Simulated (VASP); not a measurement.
# Co3Si (P6_3mc) in VASP: single point with PBEsol

Aim: the single point of Co3Si with PBEsol.

Everything below comes from runs of VASP 6.6.1. Logs are shortened: lines on timing, memory, paths and dates and some standing lists are left out, and cuts for length are marked.

## (1) The cell of the first run

Symmetry: P6_3mc, No. 186, hexagonal system. The conventional cell has a = 4.889 Å, b = 4.889 Å, c = 3.904 Å, α = 90.00°, β = 90.00°, γ = 120.00°. Within 3.1 Å of Co (site symmetry m) lie 4 Si at 2.35 to 2.47 Å and 8 Co at 2.41 to 2.45 Å. Within 3.1 Å of Si (site symmetry 3m) lie 12 Co at 2.35 to 2.47 Å.

## (2) Single point, PBEsol (all Si atoms moved +0.075 Å, as atom 7 along Cartesian [0 0 1])

Contents of INCAR:

```
PREC = Accurate
ENCUT = 520
EDIFF = 1E-6
ISMEAR = 0
SIGMA = 0.15
LREAL = F
LASPH = T
NELM = 80
ALGO = Fast
ISIF = 2
LWAVE = F
LCHARG = F
GGA = PS
NBANDS = 41
```

Contents of KPOINTS:

```
Automatic mesh
0
Gamma
  12 12 10
```

Contents of POSCAR:

```
Co3Si
1.0
    4.8891302239      0.0000000000      0.0000000000
   -2.4445651119      4.2341109763      0.0000000000
    0.0000000000      0.0000000000      3.9040737741
Co Si
6 2
Direct
    0.1664189026      0.3328378052      0.7500000000
    0.6671621948      0.8335810974      0.7500000000
    0.1664189026      0.8335810974      0.7500000000
    0.8335810974      0.6671621948      0.2500000000
    0.3328378052      0.1664189026      0.2500000000
    0.8335810974      0.1664189026      0.2500000000
    0.6666666667      0.3333333333      0.7692107025
    0.3333333333      0.6666666667      0.2692107025
```

Potentials or basis: VASP PAW PBE potentials, release 64 (Co, Si).

The run is started by

```sh
$ cat potpaw_PBE.64/Co/POTCAR potpaw_PBE.64/Si/POTCAR > POTCAR
$ mpirun -np 1 vasp_std > vasp.out
```

OUTCAR:

```text
PREC = Accurate
   ENCUT = 520
   EDIFF = 1E-6
   ISMEAR = 0
   LREAL = F
   LASPH = T
   NELM = 80
   ISIF = 2
   GGA = PS

 ion  position               nearest neighbor table
   1  0.166  0.333  0.750-   8 2.35   5 2.41   5 2.41   6 2.41   6 2.41   3 2.44   2 2.44   7 2.45
                             7 2.45   3 2.45   2 2.45   8 2.47
   2  0.667  0.834  0.750-   8 2.35   4 2.41   4 2.41   6 2.41   6 2.41   3 2.44   1 2.44   7 2.45
                             7 2.45   3 2.45   1 2.45   8 2.47
   3  0.166  0.834  0.750-   8 2.35   5 2.41   5 2.41   4 2.41   4 2.41   1 2.44   2 2.44   7 2.45
                             7 2.45   1 2.45   2 2.45   8 2.47
   4  0.834  0.667  0.250-   7 2.35   2 2.41   2 2.41   3 2.41   3 2.41   6 2.44   5 2.44   8 2.45
                             8 2.45   6 2.45   5 2.45   7 2.47
   5  0.333  0.166  0.250-   7 2.35   1 2.41   1 2.41   3 2.41   3 2.41   6 2.44   4 2.44   8 2.45
                             8 2.45   6 2.45   4 2.45   7 2.47
   6  0.834  0.166  0.250-   7 2.35   2 2.41   2 2.41   1 2.41   1 2.41   4 2.44   5 2.44   8 2.45
                             8 2.45   4 2.45   5 2.45   7 2.47
   7  0.667  0.333  0.769-   6 2.35   4 2.35   5 2.35   2 2.45   1 2.45   3 2.45   3 2.45   2 2.45
                             1 2.45   6 2.47   4 2.47   5 2.47
   8  0.333  0.667  0.269-   3 2.35   1 2.35   2 2.35   5 2.45   4 2.45   6 2.45   6 2.45   5 2.45
                             4 2.45   3 2.47   1 2.47   2 2.47

  LATTYP: Found a hexagonal cell.
 ALAT       =     4.8891302239
 C/A-ratio  =     0.7985211265

  Lattice vectors:

 A1 = (   4.8891302239,   0.0000000000,   0.0000000000)
 A2 = (  -2.4445651119,   4.2341109763,   0.0000000000)
 A3 = (   0.0000000000,   0.0000000000,   3.9040737741)

Analysis of symmetry for initial positions (statically):
=====================================================================
 Subroutine PRICEL returns:
 Original cell was already a primitive cell.

 Routine SETGRP: Setting up the symmetry group for a
 hexagonal supercell.

 Subroutine GETGRP returns: Found 12 space group operations
 (whereof  6 operations were pure point group operations)
 out of a pool of 24 trial point group operations.

The static configuration has the point symmetry C_3v.
 The point group associated with its full space group is C_6v.

Analysis of symmetry for dynamics (positions and initial velocities):
=====================================================================
 Subroutine PRICEL returns:
 Original cell was already a primitive cell.

 Routine SETGRP: Setting up the symmetry group for a
 hexagonal supercell.

 Subroutine GETGRP returns: Found 12 space group operations
 (whereof  6 operations were pure point group operations)
 out of a pool of 24 trial point group operations.

The dynamic configuration has the point symmetry C_3v.
 The point group associated with its full space group is C_6v.

 Subroutine INISYM returns: Found 12 space group operations
 (whereof  6 operations are pure point group operations),
 and found     1 'primitive' translations

----------------------------------------------------------------------------------------

                                     Primitive cell

  volume of cell :      80.8187

  direct lattice vectors                    reciprocal lattice vectors
     4.889130224  0.000000000  0.000000000     0.204535358  0.118088544  0.000000000
    -2.444565112  4.234110976  0.000000000     0.000000000  0.236177088  0.000000000
     0.000000000  0.000000000  3.904073774     0.000000000  0.000000000  0.256142701

  length of vectors
     4.889130224  4.889130224  3.904073774     0.236177088  0.236177088  0.256142701

  position of ions in fractional coordinates (direct lattice)
     0.166418903  0.332837805  0.750000000
     0.667162195  0.833581097  0.750000000
     0.166418903  0.833581097  0.750000000
     0.833581097  0.667162195  0.250000000
     0.332837805  0.166418903  0.250000000
     0.833581097  0.166418903  0.250000000
     0.666666667  0.333333333  0.769210702
     0.333333333  0.666666667  0.269210702

  ion indices of the primitive-cell ions
   primitive index   ion index
                 1           1
                 2           2
                 3           3
                 4           4
                 5           5
                 6           6
                 7           7
                 8           8

----------------------------------------------------------------------------------------

 KPOINTS: Automatic mesh

Automatic generation of k-mesh.
 Grid dimensions read from file:
 generate k-points for:   12   12   10

 Generating k-lattice:

  Cartesian coordinates                     Fractional coordinates (reciprocal lattice)
     0.017044613  0.009840712  0.000000000     0.083333333  0.000000000  0.000000000
     0.000000000  0.019681424  0.000000000     0.000000000  0.083333333  0.000000000
     0.000000000  0.000000000  0.025614270     0.000000000  0.000000000  0.100000000

  Length of vectors
     0.019681424  0.019681424  0.025614270

  Shift w.r.t. Gamma in fractional coordinates (k-lattice)
     0.000000000  0.000000000  0.000000000

 Subroutine IBZKPT returns following result:
 ===========================================

 Found    114 irreducible k-points:

 Following reciprocal coordinates:
            Coordinates               Weight
  0.000000  0.000000  0.000000      1.000000
  0.083333  0.000000  0.000000      6.000000
  0.166667 -0.000000  0.000000      6.000000
  0.250000  0.000000  0.000000      6.000000
  0.333333  0.000000  0.000000      6.000000
  0.416667  0.000000  0.000000      6.000000
[... 16 lines left out ...]
  0.250000  0.000000  0.100000     12.000000
  0.333333  0.000000  0.100000     12.000000
 [... further k-points ...]
   k-points           NKPTS =    114   k-points in BZ     NKDIM =    114   number of bands    NBANDS=     41
   number of dos      NEDOS =    301   number of ions     NIONS =      8
   total plane-waves  NPLWV =  38880
   dimension x,y,z NGX =    36 NGY =   36 NGZ =   30
   dimension x,y,z NGXF=    72 NGYF=   72 NGZF=   60
   ions per type =               6   2
   NGX,Y,Z   is equivalent  to a cutoff of  12.24, 12.24, 12.77 a.u.
   NGXF,Y,Z  is equivalent  to a cutoff of  24.48, 24.48, 25.55 a.u.
 SYSTEM =  unknown system
   PREC   = accura    normal or accurate (medium, high low for compatibility)
   ISTART =      0    job   : 0-new  1-cont  2-samecut
   ICHARG =      2    charge: 1-file 2-atom 10-const
   ISPIN  =      1    spin polarized calculation?
   LNONCOLLINEAR =      F non collinear calculations
   LSORBIT =      F    spin-orbit coupling
   LASPH  =      T    aspherical Exc in radial PAW
   ENCUT  =  520.0 eV  38.22 Ry    6.18 a.u.   9.09  9.09  7.26*2*pi/ulx,y,z
   NELM   =     80;   NELMIN=  2; NELMDL= -5     # of ELM steps
   EDIFF  = 0.1E-05   stopping-criterion for ELM
   LREAL  =      F    real-space projection
   EDIFFG = 0.1E-04   stopping-criterion for IOM
   NSW    =      0    number of steps for IOM
   IBRION =     -1    ionic relax: 0-MD 1-quasi-New 2-CG
   NFREE  =      0    steps in history (QN), initial steepest desc. (CG)
   ISIF   =      2    stress and relaxation
   ISYM   =      2    0-nonsym 1-usesym 2-fastsym
   POTIM  = 0.5000    time-step for ionic-motion
   TEBEG  =    0.0;   TEEND  =   0.0 temperature during run
   PSTRESS=    0.0 pullay stress
   NELECT =      62.0000    total number of electrons
   NUPDOWN=      -1.0000    fix difference up-down
   EMIN   =  10.00;   EMAX   =-10.00  energy-range for DOS
   EFERMI =   0.00;   METHOD = LEGACY
   ISMEAR =     0;   SIGMA  =   0.15  broadening in eV -4-tet -1-fermi 0-gaus
   EFERMI_NEDOS =   21; number of points for ismear=-14 and -15
   IALGO  =     68    algorithm
   IMIX   =      4    mixing-type and parameters
     AMIX     =   0.40;   BMIX     =  1.00
     AMIX_MAG =   1.60;   BMIX_MAG =  1.00
  volume/ion in A,a.u.               =      10.10        68.17
  Fermi-wavevector in a.u.,A,eV,Ry     =   1.498654  2.832046 30.558202  2.245964
  Thomas-Fermi vector in A             =   2.610385
   LORBIT       =      0    0 simple, 1 ext, 2 COOP (PROOUT), +10 PAW based schemes
   GGA     = PS    functional components
   LHFCALC =     F    Hartree Fock is set to
   AEXX    =    0.0000 exact exchange contribution
   IVDW    =     0    specifies the selected vdW correction
   LEPSILON=     F    determine dielectric tensor
   LRPA    =     F    only Hartree local field effects (RPA)
 non-spin polarized calculation
 RMM-DIIS sequential band-by-band and
 Gauss-broadening in eV      SIGMA  =   0.15
  energy-cutoff  :      520.00
  volume of cell :       80.82
 maximum number of plane-waves:      2202
   NGX = 19   NGY = 19   NGZ = 15

 number of electron      61.9999958 magnetization

 Free energy of the ion-electron system (eV)
  ---------------------------------------------------
  ext. energy  EPLUGINS =         0.00000000
  ---------------------------------------------------
  free energy    TOTEN  =       -60.77924477 eV

  energy without entropy =      -60.67989408  energy(sigma->0) =      -60.72956943

 E-fermi :  11.9927     XC(G=0): -13.6919

 val. band max:       11.9912432021   @ k =   0.2500   0.1667   0.4000
 cond. band min:      11.9927267429   @ k =   0.3333   0.0833   0.4000
 fundamental gap:      0.0014835408
 Fermi energy:        11.9926570113

 k-point     1 :       0.0000    0.0000    0.0000
  band No.  band energies     occupation
      1      -0.2159      2.00000
      2       3.6864      2.00000
      3       6.9487      2.00000
      4       7.1392      2.00000
      5       7.1392      2.00000
      6       7.1938      2.00000
[... 33 lines left out ...]
     40      16.9638      0.00000
     41      19.0534      0.00000

 k-point     2 :       0.0833    0.0000    0.0000
  band No.  band energies     occupation
      1      -0.1603      2.00000
      2       3.6550      2.00000
      3       6.6743      2.00000
      4       6.7608      2.00000
      5       6.9711      2.00000
      6       7.3735      2.00000
[... 962 lines left out ...]
      1       0.7155      2.00000
      2       2.9306      2.00000
      3       5.5569      2.00000
      4       5.9324      2.00000
      5       7.0155      2.00000
      6       7.4155      2.00000
[... 33 lines left out ...]
     40      16.9833      0.00000
     41      17.8160      0.00000

 [... further k-points ...]

------------------------ aborting loop because EDIFF is reached ----------------------------------------

  FORCE on cell =-STRESS in cart. coord.  units (eV):
  Direction    XX          YY          ZZ          XY          YZ          ZX
  --------------------------------------------------------------------------------------
  -------------------------------------------------------------------------------------
  Total        0.0372440      0.0372440      0.2778170      0.0000000      0.0000000      0.0000000
  in kB        0.7383379      0.7383379      5.5075379      0.0000000      0.0000000      0.0000000
  external PRESSURE =       2.3280712 kB  Pullay stress =       0.0000000 kB

 VOLUME and BASIS-vectors are now :
 -----------------------------------------------------------------------------
  energy-cutoff  :      520.00
  volume of cell :       80.82
      direct lattice vectors                 reciprocal lattice vectors
     4.889130224  0.000000000  0.000000000     0.204535358  0.118088544  0.000000000
    -2.444565112  4.234110976  0.000000000     0.000000000  0.236177088  0.000000000
     0.000000000  0.000000000  3.904073774     0.000000000  0.000000000  0.256142701

 POSITION                                       TOTAL-FORCE (eV/Angst)
 -----------------------------------------------------------------------------------
      0.00000      1.40927      2.92806        -0.000000     -0.054608      0.276766
      1.22410      3.52947      2.92806         0.047291      0.027304      0.276766
     -1.22410      3.52947      2.92806        -0.047291      0.027304      0.276766
      2.44457      2.82484      0.97602         0.000000      0.054608      0.276766
      1.22047      0.70464      0.97602        -0.047291     -0.027304      0.276766
      3.66866      0.70464      0.97602         0.047291     -0.027304      0.276766
      2.44457      1.41137      3.00306         0.000000     -0.000000     -0.830299
     -0.00000      2.82274      1.05102         0.000000     -0.000000     -0.830299
 -----------------------------------------------------------------------------------
    total drift:                                0.000001      0.000002      0.000071

  FREE ENERGIE OF THE ION-ELECTRON SYSTEM (eV)
  ---------------------------------------------------
  free  energy   TOTEN  =       -60.7792447719 eV

  energy  without entropy=      -60.6798940782  energy(sigma->0) =      -60.72956943
```

Wall time 13 min (1 thread of Intel Xeon 8259CL, shared host); peak memory 0.4 GiB.

Results:

| Item | Value |
| --- | --- |
| Free energy | -60.7792 eV |
| Pressure | 0.2 GPa |
| Largest force | 0.830 eV/Å |
| Band gap on the k mesh | zero (bands 31 and 32 overlap by 0.58 eV) |

Forces on the atoms (eV/Å):
```
Co   0.000 -0.055  0.277
Co   0.047  0.027  0.277
Co  -0.047  0.027  0.277
Co   0.000  0.055  0.277
Co  -0.047 -0.027  0.277
Co   0.047 -0.027  0.277
Si   0.000  0.000 -0.830
Si   0.000  0.000 -0.830
```

Caveat: the cell differs from its parent crystal (all Si atoms moved +0.075 Å, as atom 7 along Cartesian [0 0 1]); the PAW data sets were made with another functional, which shifts forces and pressure a little. Spin polarisation is off, so any magnetic state and its effect on volume and gap are missing.
